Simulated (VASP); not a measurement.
# Mg7MnO8 in VASP: single point with PBEsol+U

Aim: the single point of Mg7MnO8 with PBEsol+U.

All numbers are computed with VASP 6.6.1; they aren't measurements. Logs are shortened: lines on timing, memory, paths and dates and some standing lists are left out, and cuts for length are marked.

## (1) The cell of the first run

The typed cell holds 16 atoms: a = 5.959 Å, b = 5.959 Å, c = 5.959 Å, α = 60.00°, β = 60.00°, γ = 60.00°.

## (2) Single point, PBEsol+U

File INCAR:

```
ALGO = Normal
EDIFF = 1E-6
ENCUT = 600
GGA = PS
GGA_COMPAT = False
ISIF = 2
ISMEAR = 0
LASPH = True
LCHARG = False
LDAU = True
LDAUJ = 0 0 0
LDAUL = 2 -1 -1
LDAUPRINT = 1
LDAUTYPE = 2
LDAUU = 3.5 0 0
LMAXMIX = 4
LREAL = False
LWAVE = False
NBANDS = 52
NELM = 200
PREC = Accurate
SIGMA = 0.05
```

File KPOINTS:

```
k-points
0
Gamma
  4 4 4
```

File POSCAR:

```
Mg7MnO8
1.0
    0.0000000000      4.2136000000      4.2136000000
    4.2136000000      0.0000000000      4.2136000000
    4.2136000000      4.2136000000      0.0000000000
Mn Mg O
1 7 8
Direct
    0.9994375189      0.0000793756      0.9997353717
    0.9995924742      0.9999178062      0.4997091621
    0.9994787365      0.5001081111      0.9997227622
    0.9995185045      0.5000247038      0.4996175138
    0.4996163378      0.9999884542      0.9996875225
    0.4995184139      0.9999864869      0.4997178456
    0.4995108924      0.5000872340      0.9995380577
    0.4995098776      0.4999239590      0.4996392746
    0.2496160719      0.2498538451      0.2495131605
    0.2547887602      0.2551890470      0.7443658653
    0.2547675979      0.7446503611      0.2548135295
    0.2547091246      0.7447083828      0.7444597565
    0.7442599124      0.2550618691      0.2548583462
    0.7443752899      0.2551165786      0.7442849112
    0.7443363235      0.7445539182      0.2548965965
    0.7495767050      0.7498877220      0.7496300797
```

Potentials or basis: VASP PAW PBE potentials, release 64 (Mn_pv, Mg, O).

Command:

```
> cat potpaw_PBE.64/Mn_pv/POTCAR potpaw_PBE.64/Mg/POTCAR potpaw_PBE.64/O/POTCAR > POTCAR
> mpirun -np 1 vasp_std > vasp.out
```

OUTCAR:

```text
EDIFF = 1E-6
   ENCUT = 600
   GGA = PS
   ISIF = 2
   ISMEAR = 0
   LASPH = True
   LREAL = False
   NELM = 200
   PREC = Accurate

 ion  position               nearest neighbor table
   1  0.999  0.000  1.000-  13 2.15  11 2.15  10 2.15  14 2.15  15 2.15  12 2.15   5 2.98   6 2.98
                             3 2.98   7 2.98   4 2.98   2 2.98   2 2.98   4 2.98   7 2.98   3 2.98
   2  1.000  1.000  0.500-  14 2.11   9 2.11  12 2.11  16 2.11  11 2.11  13 2.11   3 2.98   8 2.98
                             6 2.98   1 2.98   4 2.98   5 2.98   5 2.98   4 2.98   1 2.98   6 2.98
   3  0.999  0.500  1.000-  15 2.11   9 2.11  12 2.11  16 2.11  13 2.11  10 2.11   5 2.98   4 2.98
                             2 2.98   7 2.98   8 2.98   1 2.98   1 2.98   8 2.98   7 2.98   2 2.98
   4  1.000  0.500  0.500-  16 2.11  11 2.11  15 2.11  10 2.11  14 2.11   9 2.11   3 2.98   8 2.98
                             7 2.98   1 2.98   2 2.98   6 2.98   6 2.98   2 2.98   1 2.98   7 2.98
   5  0.500  1.000  1.000-   9 2.11  14 2.11  15 2.11  16 2.11  10 2.11  11 2.11   3 2.98   1 2.98
                             7 2.98   2 2.98   6 2.98   8 2.98   8 2.98   6 2.98   2 2.98   7 2.98
   6  0.500  1.000  0.500-  13 2.11  10 2.11  16 2.11   9 2.11  12 2.11  15 2.11   7 2.98   8 2.98
                             1 2.98   2 2.98   5 2.98   4 2.98   4 2.98   5 2.98   2 2.98   1 2.98
   7  0.500  0.500  1.000-  16 2.11  11 2.11  12 2.11   9 2.11  13 2.11  14 2.11   6 2.98   3 2.98
                             4 2.98   1 2.98   5 2.98   8 2.98   8 2.98   5 2.98   1 2.98   4 2.98
   8  0.500  0.500  0.500-  10 2.06  15 2.06  14 2.06  11 2.06  12 2.06  13 2.06   6 2.98   3 2.98
                             4 2.98   2 2.98   7 2.98   5 2.98   5 2.98   7 2.98   2 2.98   4 2.98
   9  0.250  0.250  0.250-   5 2.11   3 2.11   2 2.11   6 2.11   7 2.11   4 2.11
  10  0.255  0.255  0.744-   8 2.06   6 2.11   4 2.11   5 2.11   3 2.11   1 2.15
  11  0.255  0.745  0.255-   8 2.06   7 2.11   4 2.11   2 2.11   5 2.11   1 2.15
  12  0.255  0.745  0.744-   8 2.06   3 2.11   2 2.11   7 2.11   6 2.11   1 2.15
  13  0.744  0.255  0.255-   8 2.06   6 2.11   7 2.11   2 2.11   3 2.11   1 2.15
  14  0.744  0.255  0.744-   8 2.06   2 2.11   5 2.11   4 2.11   7 2.11   1 2.15
  15  0.744  0.745  0.255-   8 2.06   3 2.11   4 2.11   5 2.11   6 2.11   1 2.15
  16  0.750  0.750  0.750-   7 2.11   4 2.11   6 2.11   3 2.11   2 2.11   5 2.11

  LATTYP: Found a face centered cubic cell.
 ALAT       =     8.4272000000

  Lattice vectors:

 A1 = (   0.0000000000,   4.2136000000,   4.2136000000)
 A2 = (   4.2136000000,   0.0000000000,   4.2136000000)
 A3 = (   4.2136000000,   4.2136000000,   0.0000000000)

Analysis of symmetry for initial positions (statically):
=====================================================================
 Subroutine PRICEL returns:
 Original cell was already a primitive cell.

 Routine SETGRP: Setting up the symmetry group for a
 face centered cubic supercell.

 Subroutine GETGRP returns: Found  1 space group operations
 (whereof  1 operations were pure point group operations)
 out of a pool of 48 trial point group operations.

The static configuration has the point symmetry C_1 .

Analysis of symmetry for dynamics (positions and initial velocities):
=====================================================================
 Subroutine PRICEL returns:
 Original cell was already a primitive cell.

 Routine SETGRP: Setting up the symmetry group for a
 face centered cubic supercell.

 Subroutine GETGRP returns: Found  1 space group operations
 (whereof  1 operations were pure point group operations)
 out of a pool of 48 trial point group operations.

The dynamic configuration has the point symmetry C_1 .

 Subroutine INISYM returns: Found  1 space group operations
 (whereof  1 operations are pure point group operations),
 and found     1 'primitive' translations

----------------------------------------------------------------------------------------

                                     Primitive cell

  volume of cell :     149.6201

[... 120 lines left out ...]
   IBRION =     -1    ionic relax: 0-MD 1-quasi-New 2-CG
   NFREE  =      0    steps in history (QN), initial steepest desc. (CG)
   ISIF   =      2    stress and relaxation
   ISYM   =      2    0-nonsym 1-usesym 2-fastsym
   POTIM  = 0.5000    time-step for ionic-motion
   TEBEG  =    0.0;   TEEND  =   0.0 temperature during run
   PSTRESS=    0.0 pullay stress
   NELECT =      75.0000    total number of electrons
   NUPDOWN=      -1.0000    fix difference up-down
   EMIN   =  10.00;   EMAX   =-10.00  energy-range for DOS
   EFERMI =   0.00;   METHOD = LEGACY
   ISMEAR =     0;   SIGMA  =   0.05  broadening in eV -4-tet -1-fermi 0-gaus
   EFERMI_NEDOS =   21; number of points for ismear=-14 and -15
   IALGO  =     38    algorithm
   IMIX   =      4    mixing-type and parameters
     AMIX     =   0.40;   BMIX     =  1.00
     AMIX_MAG =   1.60;   BMIX_MAG =  1.00
  volume/ion in A,a.u.               =       9.35        63.11
  Fermi-wavevector in a.u.,A,eV,Ry     =   1.300465  2.457522 23.010293  1.691209
  Thomas-Fermi vector in A             =   2.431662
   LORBIT       =      0    0 simple, 1 ext, 2 COOP (PROOUT), +10 PAW based schemes
 LDA+U is selected, type is set to LDAUTYPE =  2
   angular momentum for each species LDAUL =     2   -1   -1
   U (eV)           for each species LDAUU =   3.5  0.0  0.0
   J (eV)           for each species LDAUJ =   0.0  0.0  0.0
   GGA     = PS    functional components
   LHFCALC =     F    Hartree Fock is set to
   AEXX    =    0.0000 exact exchange contribution
   IVDW    =     0    specifies the selected vdW correction
   LEPSILON=     F    determine dielectric tensor
   LRPA    =     F    only Hartree local field effects (RPA)
 non-spin polarized calculation
 Gauss-broadening in eV      SIGMA  =   0.05
  energy-cutoff  :      600.00
  volume of cell :      149.62
 maximum number of plane-waves:      5044
   NGX = 23   NGY = 23   NGZ = 23

atom =   1  type =  1  l = 2

 onsite density matrix

spin component  1

  0.7698 -0.0001  0.0001 -0.0000  0.0001
 -0.0001  0.7682  0.0000  0.0003 -0.0000
  0.0001  0.0000  0.1381 -0.0001 -0.0000
 -0.0000  0.0003 -0.0001  0.7690  0.0000
  0.0001 -0.0000 -0.0000  0.0000  0.1382

spin component  2

  0.7698 -0.0001  0.0001 -0.0000  0.0001
 -0.0001  0.7682  0.0000  0.0003 -0.0000
  0.0001  0.0000  0.1381 -0.0001 -0.0000
 -0.0000  0.0003 -0.0001  0.7690  0.0000
  0.0001 -0.0000 -0.0000  0.0000  0.1382

 occupancies and eigenvectors

  o =  0.1381  v = -0.0001 -0.0001  0.9690  0.0001  0.2471  0.0000  0.0000  0.0000  0.0000  0.0000      0.0000  0.0000  0.0000  0.0000  0.0000  0.0000  0.0000  0.0000  0.0000  0.0000
  o =  0.1381  v =  0.0000  0.0000  0.0000  0.0000  0.0000 -0.0001 -0.0001  0.9690  0.0001  0.2471      0.0000  0.0000  0.0000  0.0000  0.0000  0.0000  0.0000  0.0000  0.0000  0.0000
  o =  0.1382  v = -0.0001  0.0001 -0.2471 -0.0001  0.9690  0.0000  0.0000  0.0000  0.0000  0.0000      0.0000  0.0000  0.0000  0.0000  0.0000  0.0000  0.0000  0.0000  0.0000  0.0000
  o =  0.1382  v =  0.0000  0.0000  0.0000  0.0000  0.0000 -0.0001  0.0001 -0.2471 -0.0001  0.9690      0.0000  0.0000  0.0000  0.0000  0.0000  0.0000  0.0000  0.0000  0.0000  0.0000
  o =  0.7681  v =  0.0240  0.9502  0.0001 -0.3106 -0.0001  0.0000  0.0000  0.0000  0.0000  0.0000      0.0000  0.0000  0.0000  0.0000  0.0000  0.0000  0.0000  0.0000  0.0000  0.0000
  o =  0.7681  v =  0.0000  0.0000  0.0000  0.0000  0.0000  0.0240  0.9502  0.0001 -0.3106 -0.0001      0.0000  0.0000  0.0000  0.0000  0.0000  0.0000  0.0000  0.0000  0.0000  0.0000
  o =  0.7691  v =  0.0000  0.0000  0.0000  0.0000  0.0000  0.0904  0.3074 -0.0001  0.9473  0.0000      0.0000  0.0000  0.0000  0.0000  0.0000  0.0000  0.0000  0.0000  0.0000  0.0000
  o =  0.7691  v =  0.0904  0.3074 -0.0001  0.9473  0.0000  0.0000  0.0000  0.0000  0.0000  0.0000      0.0000  0.0000  0.0000  0.0000  0.0000  0.0000  0.0000  0.0000  0.0000  0.0000
  o =  0.7698  v =  0.0000  0.0000  0.0000  0.0000  0.0000 -0.9956  0.0508 -0.0001  0.0785 -0.0001      0.0000  0.0000  0.0000  0.0000  0.0000  0.0000  0.0000  0.0000  0.0000  0.0000
  o =  0.7698  v = -0.9956  0.0508 -0.0001  0.0785 -0.0001  0.0000  0.0000  0.0000  0.0000  0.0000      0.0000  0.0000  0.0000  0.0000  0.0000  0.0000  0.0000  0.0000  0.0000  0.0000

 number of electron      74.9999983 magnetization

 Free energy of the ion-electron system (eV)
  ---------------------------------------------------
  ext. energy  EPLUGINS =         0.00000000
  ---------------------------------------------------
  free energy    TOTEN  =      -100.19126559 eV

  energy without entropy =     -100.16878077  energy(sigma->0) =     -100.18002318

 E-fermi :   5.5879     XC(G=0): -11.5413

 val. band max:        5.5713377405   @ k =   0.5000   0.2500   0.0000
 cond. band min:       5.5881339747   @ k =   0.2500   0.5000   0.5000
 fundamental gap:      0.0167962342
 Fermi energy:         5.5878562681

 k-point     1 :       0.0000    0.0000    0.0000
  band No.  band energies     occupation
      1     -41.2952      2.00000
      2     -41.2929      2.00000
      3     -41.2901      2.00000
      4     -13.9355      2.00000
      5     -12.6484      2.00000
      6     -12.6470      2.00000
[... 1237 lines left out ...]
     48      14.0766      0.00000
     49      14.3011      0.00000

 [... further k-points ...]

 [bands above 49 left out]

------------------------ aborting loop because EDIFF is reached ----------------------------------------

  FORCE on cell =-STRESS in cart. coord.  units (eV):
  Direction    XX          YY          ZZ          XY          YZ          ZX
  --------------------------------------------------------------------------------------
  -------------------------------------------------------------------------------------
  Total       -2.7823703     -2.7820681     -2.7840808     -0.0110701      0.0006127      0.0024208
  in kB      -29.7944660    -29.7912295    -29.8127818     -0.1185424      0.0065609      0.0259228
  external PRESSURE =     -29.7994924 kB  Pullay stress =       0.0000000 kB

 VOLUME and BASIS-vectors are now :
 -----------------------------------------------------------------------------
  energy-cutoff  :      600.00
  volume of cell :      149.62
      direct lattice vectors                 reciprocal lattice vectors
     0.000000000  4.213600000  4.213600000    -0.118663376  0.118663376  0.118663376
     4.213600000  0.000000000  4.213600000     0.118663376 -0.118663376  0.118663376
     4.213600000  4.213600000  0.000000000     0.118663376  0.118663376 -0.118663376

 POSITION                                       TOTAL-FORCE (eV/Angst)
 -----------------------------------------------------------------------------------
      4.21282      8.42371      4.21156        -0.012426     -0.000974     -0.001137
      6.31883      6.31746      8.42514        -0.003711     -0.005133      0.000286
      6.31969      8.42384      6.31866        -0.011906      0.000335     -0.005716
      4.21209      6.31676      6.31848        -0.004420      0.003093     -0.002626
      8.42583      6.31747      6.31873        -0.002968     -0.005838     -0.004436
      6.31915      4.21038      6.31831        -0.003874     -0.003059     -0.001818
[... 8 lines left out ...]
      4.21128      4.21037      6.27359         0.008314     -0.001693      0.755199
      6.31837      6.31706      6.31814         0.003689     -0.000681      0.001061
 -----------------------------------------------------------------------------------
    total drift:                               -0.000063     -0.000439     -0.000269

  FREE ENERGIE OF THE ION-ELECTRON SYSTEM (eV)
  ---------------------------------------------------
  free  energy   TOTEN  =      -100.1912655927 eV

  energy  without entropy=     -100.1687807651  energy(sigma->0) =     -100.18002318
```

Run time: 23 min. Hardware: 1 thread of Intel Xeon 8259CL, shared host; peak memory 0.5 GiB.

What came out:

- Free energy: -100.1913 eV
- Pressure: -3.0 GPa
- Largest force: 0.755 eV/Å
- Band gap on the k mesh: zero (an odd number of electrons rules out a gap without spin polarisation)

Forces in eV/Å, atoms in the order of the input:
```
Mn  -0.012 -0.001 -0.001
Mg  -0.004 -0.005  0.000
Mg  -0.012  0.000 -0.006
Mg  -0.004  0.003 -0.003
Mg  -0.003 -0.006 -0.004
Mg  -0.004 -0.003 -0.002
Mg  -0.003  0.004 -0.005
Mg  -0.001  0.000 -0.001
O    0.008  0.003  0.001
O    0.004  0.001 -0.753
O    0.006 -0.747  0.004
O    0.747  0.000  0.005
O   -0.742  0.002  0.007
O    0.008  0.752  0.002
O    0.008 -0.002  0.755
O    0.004 -0.001  0.001
```

Levels at points of the mesh, in eV from the Fermi level:
```
           k point  band 35  band 36  band 37  band 38  band 39  band 40
(0.00, 0.00, 0.00)    -2.33    -0.28    -0.28    -0.28     2.38     3.20
(0.50, 0.00, 0.00)    -2.70    -0.15    -0.08    -0.08     3.05     3.05
(0.00, 0.50, 0.00)    -2.70    -0.15    -0.08    -0.08     3.05     3.05
(0.00, 0.00, 0.50)    -2.69    -0.15    -0.08    -0.08     3.05     3.05
(0.50, 0.50, 0.50)    -2.70    -0.15    -0.08    -0.08     3.05     3.05
(0.50, 0.50, 0.00)    -2.92    -0.27     0.07     0.07     2.63     3.21
(0.00, 0.50, 0.50)    -2.92    -0.27     0.07     0.07     2.63     3.21
(0.50, 0.00, 0.50)    -2.92    -0.27     0.07     0.07     2.63     3.21
```

Eigenvalues of the final occupation matrices:
```
    site  spin  trace               eigenvalues
site 1 d     1   2.58  0.14 0.14 0.77 0.77 0.77
site 1 d     2   2.58  0.14 0.14 0.77 0.77 0.77
```

Caveat: the PAW data sets were made with another functional, which shifts forces and pressure a little; an odd number of electrons without spin polarisation forces a metal; a magnetic or distorted state may lie lower; the run has no spin polarisation; U without spin polarisation on a metal has little footing. Spin polarisation is off, so any magnetic state and its effect on volume and gap are missing.
